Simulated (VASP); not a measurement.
# Si24HO48 (a cell with a defect) in VASP: single point with PBEsol

Aim: the single point of Si24HO48 (a cell with a defect) with PBEsol.

Program: VASP 6.6.1. These are calculated values, not measurements. Logs are shortened: lines on timing, memory, paths and dates and some standing lists are left out, and cuts for length are marked.

## Step 1: The cell of the first run

The cell holds a defect, 73 atoms: a = 9.902 Å, b = 9.902 Å, c = 10.886 Å, α = 90.00°, β = 90.00°, γ = 120.00°.

## Step 2: Single point, PBEsol

INCAR

```
SYSTEM = Si24HO48
PREC = Accurate ; ENCUT = 520
EDIFF = 1E-6 ; ISMEAR = -1
SIGMA = 0.05 ; LREAL = Auto
LASPH = .True. ; NELM = 120
ALGO = Normal ; ISIF = 2
LWAVE = .False. ; LCHARG = .False.
GGA = PS ; NELECT = 386.0
ISYM = 0 ; NBANDS = 234
GGA_COMPAT = .False.
```

KPOINTS

```
Automatic mesh
0
Gamma
  1 1 1
  0.25 0.25 0.25
```

POSCAR

```
Si24HO48
1.0
    9.9016390000      0.0000000000      0.0000000000
   -4.9508190000      8.5750710000      0.0000000000
    0.0000000000      0.0000000000     10.8858800000
Si O H
24 48 1
Direct
    0.2264110000      0.9938490000      0.1719190000
    0.2382470000      0.9965610000      0.6686250000
    0.2311690000      0.4894690000      0.1662210000
    0.2415740000      0.5059120000      0.6636390000
    0.7339160000      0.9949070000      0.1634910000
    0.7376800000      0.0072160000      0.6694190000
    0.7316560000      0.5008600000      0.1686000000
    0.7445100000      0.4976530000      0.6676230000
    0.9955180000      0.2226220000      0.3340630000
    0.0056430000      0.2456900000      0.8342570000
    0.9796930000      0.7411920000      0.3449300000
    0.0018150000      0.7282630000      0.8333330000
    0.4976920000      0.2341750000      0.3332830000
    0.5047620000      0.2323120000      0.8329460000
    0.4975590000      0.7362120000      0.3220540000
    0.5027700000      0.7417140000      0.8345630000
    0.2668620000      0.2614780000      0.9977070000
    0.2622640000      0.2588450000      0.5022280000
    0.2620600000      0.7569240000      0.0052020000
    0.2620950000      0.7682610000      0.4931110000
    0.7714810000      0.2695880000      0.0020640000
    0.7648600000      0.2634630000      0.4982610000
    0.7656370000      0.7628640000      0.9972740000
    0.7223060000      0.7578550000      0.5120740000
    0.2054550000      0.1274470000      0.1025660000
    0.2092640000      0.1311410000      0.6116420000
    0.1965860000      0.6187980000      0.1067280000
    0.2133480000      0.6362820000      0.5990600000
    0.7161280000      0.1362160000      0.1065430000
    0.7021910000      0.1359160000      0.6076320000
    0.7000520000      0.6285710000      0.1018400000
    0.7240910000      0.6356460000      0.6177040000
    0.3621990000      0.0719300000      0.2756520000
    0.3684090000      0.0687060000      0.7772260000
    0.3620890000      0.5671170000      0.2720270000
    0.3715940000      0.5814100000      0.7711890000
    0.8590640000      0.0617600000      0.2754930000
    0.8673130000      0.0862470000      0.7781030000
    0.8599180000      0.5773840000      0.2758970000
    0.8731140000      0.5607320000      0.7785260000
    0.4253190000      0.2914380000      0.4415160000
    0.4294990000      0.2919830000      0.9378550000
    0.4162790000      0.7990260000      0.4190790000
    0.4261130000      0.7884390000      0.9476580000
    0.9248480000      0.2866000000      0.4383340000
    0.9371360000      0.3067950000      0.9433790000
    0.8988890000      0.7899010000      0.4477790000
    0.9268580000      0.7874880000      0.9386330000
    0.1297500000      0.1963950000      0.3955690000
    0.1363350000      0.2098390000      0.8905550000
    0.1171550000      0.7128090000      0.4000360000
    0.1371230000      0.7040300000      0.8942200000
    0.6335910000      0.2078300000      0.3907390000
    0.6378940000      0.2062010000      0.8964010000
    0.6437560000      0.7214510000      0.3679000000
    0.6360720000      0.7096550000      0.8897030000
    0.0710910000      0.3511470000      0.2245900000
    0.0796360000      0.3773460000      0.7278190000
    0.0625860000      0.8725410000      0.2352410000
    0.0771060000      0.8598890000      0.7267390000
    0.5680480000      0.3642250000      0.2249910000
    0.5804500000      0.3592810000      0.7239860000
    0.5624210000      0.8632180000      0.2095370000
    0.5763890000      0.8847310000      0.7384060000
    0.2961360000      0.4224860000      0.0593880000
    0.2901380000      0.4208460000      0.5600440000
    0.2835220000      0.9133520000      0.0699290000
    0.3015900000      0.9306010000      0.5602170000
    0.7943010000      0.4278480000      0.0641900000
    0.8020930000      0.4279300000      0.5570820000
    0.7992240000      0.9263690000      0.0577290000
    0.8071200000      0.9418550000      0.5670350000
    0.5612330000      0.7162810000      0.5618900000
```

Potentials or basis: VASP PAW PBE potentials, release 64 (Si, O, H).

Command:

```sh
cat potpaw_PBE.64/Si/POTCAR potpaw_PBE.64/O/POTCAR potpaw_PBE.64/H/POTCAR > POTCAR
mpirun -np 1 vasp_std > vasp.out
```

OUTCAR:

```text
SYSTEM = Si24HO48
   PREC = Accurate
   ENCUT = 520
   EDIFF = 1E-6
   ISMEAR = -1
   LREAL = Auto
   LASPH = .True.
   NELM = 120
   ISIF = 2
   GGA = PS
   NELECT = 386.0
   ISYM = 0

 ion  position               nearest neighbor table
   1  0.226  0.994  0.172-  59 1.61  25 1.62  67 1.62  33 1.63  13 3.09  11 3.11  17 3.12  19 3.12

   2  0.238  0.997  0.669-  60 1.62  68 1.62  26 1.62  34 1.63  20 3.06  14 3.07  18 3.08  12 3.09

   3  0.231  0.489  0.166-  35 1.61  27 1.62  57 1.62  65 1.62  15 3.06  19 3.06  17 3.06   9 3.10
[... 5 lines left out ...]
   6  0.738  0.007  0.669-  72 1.61  30 1.63  64 1.63  38 1.63  24 2.95  22 3.05  16 3.07  10 3.09

   7  0.732  0.501  0.169-  39 1.61  31 1.62  61 1.62  69 1.63  13 3.07  23 3.07  11 3.09  21 3.10

   8  0.745  0.498  0.668-  32 1.57  70 1.63  62 1.63  40 1.64  12 3.02  22 3.05  14 3.09
   9  0.996  0.223  0.334-  37 1.62  45 1.62  49 1.62  57 1.63   5 3.07  22 3.08  18 3.08   3 3.10

  10  0.006  0.246  0.834-  38 1.61  58 1.62  50 1.62  46 1.63  21 3.05  17 3.08   4 3.09   6 3.09

  11  0.980  0.741  0.345-  47 1.58  51 1.64  39 1.64  59 1.65   7 3.09   1 3.11  20 3.12
  12  0.002  0.728  0.833-  52 1.62  40 1.62  60 1.62  48 1.63   8 3.02  19 3.08   2 3.09  23 3.09

  13  0.498  0.234  0.333-  33 1.62  53 1.62  41 1.62  61 1.62   7 3.07  18 3.07  22 3.09   1 3.09

  14  0.505  0.232  0.833-  62 1.61  54 1.62  34 1.62  42 1.63   2 3.07  21 3.09  17 3.09   8 3.09
[... 15 lines left out ...]
  22  0.765  0.263  0.498-  70 1.61  30 1.62  45 1.62  53 1.63   8 3.05   6 3.05   9 3.08  13 3.09

  23  0.766  0.763  0.997-  56 1.62  31 1.62  48 1.62  71 1.62   5 3.06  16 3.07   7 3.07  12 3.09

  24  0.722  0.758  0.512-  73 1.53  32 1.68  72 1.69  55 1.71  47 1.76   6 2.95  15 2.97
  25  0.205  0.127  0.103-  17 1.62   1 1.62
  26  0.209  0.131  0.612-   2 1.62  18 1.62
  27  0.197  0.619  0.107-   3 1.62  19 1.62
  28  0.213  0.636  0.599-   4 1.61  20 1.62
  29  0.716  0.136  0.107-  21 1.62   5 1.62
  30  0.702  0.136  0.608-  22 1.62   6 1.63
[... 40 lines left out ...]
  71  0.799  0.926  0.058-  23 1.62   5 1.63
  72  0.807  0.942  0.567-   6 1.61  24 1.69
  73  0.561  0.716  0.562-  24 1.53

IMPORTANT INFORMATION: All symmetrisations will be switched off!
NOSYMM: (Re-)initialisation of all symmetry stuff for point group C_1.

----------------------------------------------------------------------------------------

                                     Primitive cell

  volume of cell :     924.2902

  direct lattice vectors                    reciprocal lattice vectors
     9.901639000  0.000000000  0.000000000     0.100993381  0.058308549  0.000000000
    -4.950819000  8.575071000  0.000000000     0.000000000  0.116617110  0.000000000
     0.000000000  0.000000000 10.885880000     0.000000000  0.000000000  0.091862119

  length of vectors
     9.901639000  9.901638825 10.885880000     0.116617108  0.116617110  0.091862119

  position of ions in fractional coordinates (direct lattice)
     0.226411000  0.993849000  0.171919000
     0.238247000  0.996561000  0.668625000
     0.231169000  0.489469000  0.166221000
     0.241574000  0.505912000  0.663639000
     0.733916000  0.994907000  0.163491000
     0.737680000  0.007216000  0.669419000
[... 65 lines left out ...]
     0.807120000  0.941855000  0.567035000
     0.561233000  0.716281000  0.561890000

  ion indices of the primitive-cell ions
   primitive index   ion index
                 1           1
                 2           2
                 3           3
                 4           4
                 5           5
                 6           6
[... 65 lines left out ...]
                72          72
                73          73

----------------------------------------------------------------------------------------

 KPOINTS: Automatic mesh

Automatic generation of k-mesh.
 Grid dimensions read from file:
 generate k-points for:    1    1    1

 Generating k-lattice:

  Cartesian coordinates                     Fractional coordinates (reciprocal lattice)
     0.100993381  0.058308549  0.000000000     1.000000000 -0.000000000  0.000000000
     0.000000000  0.116617110  0.000000000     0.000000000  1.000000000  0.000000000
     0.000000000  0.000000000  0.091862119     0.000000000  0.000000000  1.000000000

  Length of vectors
     0.116617108  0.116617110  0.091862119

  Shift w.r.t. Gamma in fractional coordinates (k-lattice)
     0.250000000  0.250000000  0.250000000

 Subroutine IBZKPT returns following result:
 ===========================================

 Found      6 irreducible k-points:

 Following reciprocal coordinates:
            Coordinates               Weight
  0.250000  0.250000  0.250000      2.000000
 -0.250000  0.500000  0.250000      2.000000
  0.500000  0.250000  0.250000      2.000000
 -0.250000 -0.250000  0.250000      2.000000
  0.250000  0.500000  0.250000      2.000000
  0.500000 -0.250000  0.250000      2.000000
   k-points           NKPTS =      6   k-points in BZ     NKDIM =      6   number of bands    NBANDS=    234
   number of dos      NEDOS =    301   number of ions     NIONS =     73
   total plane-waves  NPLWV = 537600
   dimension x,y,z NGX =    80 NGY =   80 NGZ =   84
   dimension x,y,z NGXF=   160 NGYF=  160 NGZF=  168
   ions per type =              24  48   1
   NGX,Y,Z   is equivalent  to a cutoff of  13.43, 13.43, 12.83 a.u.
   NGXF,Y,Z  is equivalent  to a cutoff of  26.86, 26.86, 25.66 a.u.
 SYSTEM =  Si24HO48
   PREC   = accura    normal or accurate (medium, high low for compatibility)
   ISTART =      0    job   : 0-new  1-cont  2-samecut
   ICHARG =      2    charge: 1-file 2-atom 10-const
   ISPIN  =      1    spin polarized calculation?
   LNONCOLLINEAR =      F non collinear calculations
   LSORBIT =      F    spin-orbit coupling
   LASPH  =      T    aspherical Exc in radial PAW
   ENCUT  =  520.0 eV  38.22 Ry    6.18 a.u.  18.41 18.41 20.24*2*pi/ulx,y,z
   NELM   =    120;   NELMIN=  2; NELMDL= -5     # of ELM steps
   EDIFF  = 0.1E-05   stopping-criterion for ELM
   LREAL  =      T    real-space projection
   EDIFFG = 0.1E-04   stopping-criterion for IOM
   NSW    =      0    number of steps for IOM
   IBRION =     -1    ionic relax: 0-MD 1-quasi-New 2-CG
   NFREE  =      0    steps in history (QN), initial steepest desc. (CG)
   ISIF   =      2    stress and relaxation
   ISYM   =      0    0-nonsym 1-usesym 2-fastsym
   POTIM  = 0.5000    time-step for ionic-motion
   TEBEG  =    0.0;   TEEND  =   0.0 temperature during run
   PSTRESS=    0.0 pullay stress
   NELECT =     386.0000    total number of electrons
   NUPDOWN=      -1.0000    fix difference up-down
   EMIN   =  10.00;   EMAX   =-10.00  energy-range for DOS
   EFERMI =   0.00;   METHOD = LEGACY
   ISMEAR =    -1;   SIGMA  =   0.05  broadening in eV -4-tet -1-fermi 0-gaus
   EFERMI_NEDOS =   21; number of points for ismear=-14 and -15
   IALGO  =     38    algorithm
   IMIX   =      4    mixing-type and parameters
     AMIX     =   0.40;   BMIX     =  1.00
     AMIX_MAG =   1.60;   BMIX_MAG =  1.00
  volume/ion in A,a.u.               =      12.66        85.44
  Fermi-wavevector in a.u.,A,eV,Ry     =   1.223680  2.312420 20.373261  1.497392
  Thomas-Fermi vector in A             =   2.358782
   LORBIT       =      0    0 simple, 1 ext, 2 COOP (PROOUT), +10 PAW based schemes
   GGA     = PS    functional components
   LHFCALC =     F    Hartree Fock is set to
   AEXX    =    0.0000 exact exchange contribution
   IVDW    =     0    specifies the selected vdW correction
   LEPSILON=     F    determine dielectric tensor
   LRPA    =     F    only Hartree local field effects (RPA)
 non-spin polarized calculation
  energy-cutoff  :      520.00
  volume of cell :      924.29
 maximum number of plane-waves:     24895
 NGX is ok and might be reduce to    80

 number of electron     385.9999986 magnetization

 Free energy of the ion-electron system (eV)
  ---------------------------------------------------
  ext. energy  EPLUGINS =         0.00000000
  ---------------------------------------------------
  free energy    TOTEN  =      -589.04101522 eV

  energy without entropy =     -589.04101522  energy(sigma->0) =     -589.04101522

 E-fermi :   4.2198     XC(G=0):  -9.3842

 val. band max:        3.0324758781   @ k =   0.2500   0.2500   0.2500
 cond. band min:       7.4026703807   @ k =  -0.2500   0.5000   0.2500
 fundamental gap:      4.3701945026
 Fermi energy:         4.2198444339

 k-point     1 :       0.2500    0.2500    0.2500
  band No.  band energies     occupation
      1     -18.3378      2.00000
      2     -18.1752      2.00000
      3     -18.1627      2.00000
      4     -18.1191      2.00000
      5     -17.9985      2.00000
      6     -17.9027      2.00000
[... 1237 lines left out ...]
    204       9.5934      0.00000
    205       9.6832      0.00000
 [bands above 205 left out]

------------------------ aborting loop because EDIFF is reached ----------------------------------------

  FORCE on cell =-STRESS in cart. coord.  units (eV):
  Direction    XX          YY          ZZ          XY          YZ          ZX
  --------------------------------------------------------------------------------------
  -------------------------------------------------------------------------------------
  Total       11.2281804     15.6852946     15.0992332     -3.5188562      1.3365445      4.0741174
  in kB       19.4630818     27.1891047     26.1732178     -6.0996336      2.3167845      7.0621310
  external PRESSURE =      24.2751348 kB  Pullay stress =       0.0000000 kB

 VOLUME and BASIS-vectors are now :
 -----------------------------------------------------------------------------
  energy-cutoff  :      520.00
  volume of cell :      924.29
      direct lattice vectors                 reciprocal lattice vectors
     9.901639000  0.000000000  0.000000000     0.100993381  0.058308549  0.000000000
    -4.950819000  8.575071000  0.000000000     0.000000000  0.116617110  0.000000000
     0.000000000  0.000000000 10.885880000     0.000000000  0.000000000  0.091862119

 POSITION                                       TOTAL-FORCE (eV/Angst)
 -----------------------------------------------------------------------------------
     -2.67853      8.52233      1.87149        -0.009647     -0.001625     -0.003616
     -2.57476      8.54558      7.27857        -0.023454     -0.004674      0.008470
     -0.13432      4.19723      1.80946        -0.028987     -0.013332     -0.008330
     -0.11270      4.33823      7.22429        -0.013635      0.002881     -0.001470
      2.34137      8.53140      1.77974        -0.004626      0.008497      0.001237
      7.26852      0.06188      7.28721        -0.057205      0.024665      0.065878
[... 65 lines left out ...]
      3.32886      8.07647      6.17267         0.043028     -0.028891     -0.074488
      2.01095      6.14216      6.11667        -0.031663      0.015068     -0.005467
 -----------------------------------------------------------------------------------
    total drift:                               -0.020390      0.000916      0.012526

  FREE ENERGIE OF THE ION-ELECTRON SYSTEM (eV)
  ---------------------------------------------------
  free  energy   TOTEN  =      -589.0410152170 eV

  energy  without entropy=     -589.0410152168  energy(sigma->0) =     -589.04101522
```

Run time: 79 min. Hardware: 1 thread of Intel Xeon 8259CL, shared host; peak memory 1.5 GiB.

Results:

| Property | Result |
| --- | --- |
| Free energy | -589.0410 eV |
| Largest force | 0.092 eV/Å |

Forces in eV/Å, atoms in the order of the input:
```
Si  -0.010 -0.002 -0.004
Si  -0.023 -0.005  0.008
Si  -0.029 -0.013 -0.008
Si  -0.014  0.003 -0.001
Si  -0.005  0.008  0.001
Si  -0.057  0.025  0.066
Si  -0.017 -0.007 -0.007
Si   0.008 -0.026  0.009
Si   0.010 -0.022 -0.005
Si   0.009 -0.004  0.005
Si   0.027 -0.018 -0.034
Si   0.004 -0.002  0.000
Si   0.011 -0.022 -0.007
Si   0.001 -0.021  0.008
Si  -0.049 -0.006 -0.013
Si  -0.005 -0.019  0.012
Si   0.012  0.002 -0.001
Si  -0.003  0.007  0.004
Si   0.010  0.013  0.005
Si   0.008  0.005  0.005
Si   0.006  0.012  0.001
Si   0.010  0.013 -0.021
Si   0.014  0.008 -0.004
Si   0.049 -0.012 -0.011
O   -0.010  0.008  0.001
O   -0.013  0.009  0.008
O   -0.022  0.011  0.008
O   -0.013  0.023 -0.012
O   -0.015  0.013  0.011
O   -0.022 -0.001  0.019
O   -0.019  0.012  0.005
O   -0.023  0.052 -0.019
O    0.004 -0.015  0.003
O    0.006 -0.021  0.010
O    0.023 -0.003  0.033
O    0.011 -0.015  0.014
O    0.000 -0.017  0.007
O   -0.008 -0.031 -0.002
O    0.024 -0.008  0.020
O    0.001 -0.035  0.002
O    0.010  0.013  0.015
O    0.017  0.010  0.009
O    0.020  0.002 -0.003
O    0.022  0.006  0.010
O    0.012  0.009  0.016
O    0.020  0.016  0.010
O   -0.062  0.011  0.066
O    0.012  0.006  0.013
O    0.019 -0.008 -0.008
O    0.017 -0.011 -0.005
O   -0.002 -0.005 -0.013
O    0.021 -0.010 -0.010
O    0.022 -0.005 -0.002
O    0.022 -0.013 -0.008
O    0.085 -0.003  0.033
O    0.018 -0.011 -0.004
O   -0.011 -0.006 -0.010
O   -0.024 -0.001 -0.012
O   -0.023 -0.019  0.014
O   -0.014  0.000 -0.010
O   -0.024 -0.004 -0.013
O   -0.007  0.017 -0.026
O   -0.034 -0.019 -0.010
O   -0.017  0.020 -0.027
O    0.001  0.023 -0.009
O    0.000  0.010 -0.015
O   -0.002  0.009 -0.005
O    0.006  0.011 -0.015
O   -0.003  0.015 -0.012
O   -0.005  0.027  0.002
O    0.002  0.022 -0.008
O    0.043 -0.029 -0.074
H   -0.032  0.015 -0.005
```

Levels at points of the mesh, in eV from the Fermi level:
```tsv
k point	band 190	band 191	band 192	band 193	band 194	band 195	band 196	band 197
(0.25, 0.25, 0.25)	-3.15	-2.91	-2.57	-1.19	3.18	3.82	3.88	4.10
```

Caveat: the cell carries a net charge on a neutralising background, which shifts energy and pressure; the cell is charged against a uniform background, so pressure and absolute levels hang on convention; the PAW data sets were made with another functional, which shifts forces and pressure a little.
